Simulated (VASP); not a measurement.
A run of VASP 6.6.1 is set up as follows.

Contents of INCAR:

```
ALGO = Normal ; EDIFF = 1E-6
ENCUT = 500 ; GGA = PE
GGA_COMPAT = False ; ISIF = 2
ISMEAR = 0 ; LASPH = True
LCHARG = False ; LMAXMIX = 6
LREAL = False ; LWAVE = False
NBANDS = 32 ; NELM = 200
PREC = Accurate ; SIGMA = 0.1
```

The input KPOINTS:

```
k-points
0
Gamma
  8 8 4
```

File POSCAR:

```
Ca4Dy
1.0
    4.7556357978      0.0000000000      0.0000000000
    0.0000000000      4.7556357978      0.0000000000
    0.0000000000      0.0000000000      9.2888653669
Ca Dy
4 1
Direct
    0.0000000000      0.5000000000      0.5000000000
    0.5000000000      0.0000000000      0.5000000000
    0.0000000000      0.0000000000      0.1883118690
    0.0000000000      0.0000000000      0.8116881310
    0.5000000000      0.5000000000      0.0000000000
```

Potentials or basis: VASP PAW PBE potentials, release 64 (Ca_sv, Dy_3), 4f in core.

The run is started by

```sh
$ cat potpaw_PBE.64/Ca_sv/POTCAR potpaw_PBE.64/Dy_3/POTCAR > POTCAR
$ mpirun -np 1 vasp_std > vasp.out
```

(1) Predict the band gap on the k mesh.

(2) Predict the pressure.

Answers

(1) zero (an odd number of electrons rules out a gap without spin polarisation).

(2) -0.4 GPa.

Caveat: spin-orbit coupling is left out, which moves the levels of the heavy elements; the 4f electrons are frozen in the core, so they carry no moment and show no levels.

The PBE single point behind this (5 atoms in its input) took 3 min on one MPI rank of AMD EPYC 9R45 (Zen 5). The host was shared with other jobs, which can slow a run.
